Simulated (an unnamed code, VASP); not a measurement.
# One calculation of Al2Cu, two programs

INCAR

```
PREC = Accurate ; ENCUT = 520
EDIFF = 1E-6 ; ISMEAR = 0
SIGMA = 0.15 ; LREAL = False
LASPH = True ; NELM = 80
ALGO = Normal ; ISIF = 2
LWAVE = False ; LCHARG = False
NBANDS = 16
```

KPOINTS

```
Automatic mesh
0
Gamma
  10 10 14
```

Contents of POSCAR:

```
Al2Cu
1.0
    4.1366000000      0.0000000000      0.0000000000
    0.0000000000      4.1366000000      0.0000000000
    0.0000000000      0.0000000000      2.8966000000
Al Cu
2 1
Direct
    0.5000000000      0.0000000000      0.5000000000
    0.0000000000      0.5000000000      0.5000000000
    0.0000000000      0.0000000000      0.0000000000
```

Input for the unnamed code:

```yaml
crystal:
  lattice:
    - [4.1366, 0.0, 0.0]
    - [0.0, 4.1366, 0.0]
    - [0.0, 0.0, 2.8966]
  atoms:
    - { symbol: Al, position: [0.5, 0.0, 0.5] }
    - { symbol: Al, position: [0.0, 0.5, 0.5] }
    - { symbol: Cu, position: [0.0, 0.0, 0.0] }
basis:
  ecutwfc: 520.0
kpoints:
  mp_grid: { grid: [10, 10, 14] }
hamiltonian:
  xc: lda
  pseudopotentials: { kind: paw, paw: { folder: soft_1 } }
scf:
  occupations: { method: gaussian, width: 0.15 }
output:
  forces: true
  stress: true
  eigenvalues: true
```

Alike in both runs: task single point; functional LDA; k mesh 10 × 10 × 14; occupations gaussian, width 0.15 eV; no spin polarisation.

|  | VASP | unnamed code |
| --- | --- | --- |
| version | VASP 6.6.1 | unnamed code |
| potentials or method | VASP PAW LDA potentials, release 64 (Al, Cu) | scalar-relativistic, plane waves, PAW |
| plane-wave cutoff (eV) | 520 | 520 |
| valence electrons in the cell | 17 | 25 |

|  | VASP | unnamed code | unnamed code less VASP |
| --- | --- | --- | --- |
| gap on the k mesh at the Fermi level (eV) | none | none | - |
| pressure (GPa) | -6.2 | -6.4 | -0.20 |
| traceless stress, the component that is largest in VASP (GPa) | -0.33 | -0.33 | -0.001 |

The unnamed code warns that its potentials were made for another functional, while VASP's fit it. LDA's correlation is that of Perdew and Zunger in VASP and of Perdew and Wang (1992) in the unnamed code. A gap of «none» marks a metal or a gap that the smearing closes. VASP's potentials hold 17 valence electrons a cell and the unnamed code's 25, so a difference there can come from the potentials and not from the codes.

Time and hardware:

- unnamed code: 11 s of wall time on 2 threads of an Arm Neoverse N1, started by `dft run input.yaml --threads 2 --pin off --max-ram 4096MiB --backend cpu --events-out ev --progress --plain --runs-dir out`.

Each time is that of a single run on a shared host, so it is rough. A run may also have computed things that aren't shown. The unnamed code was a development build.
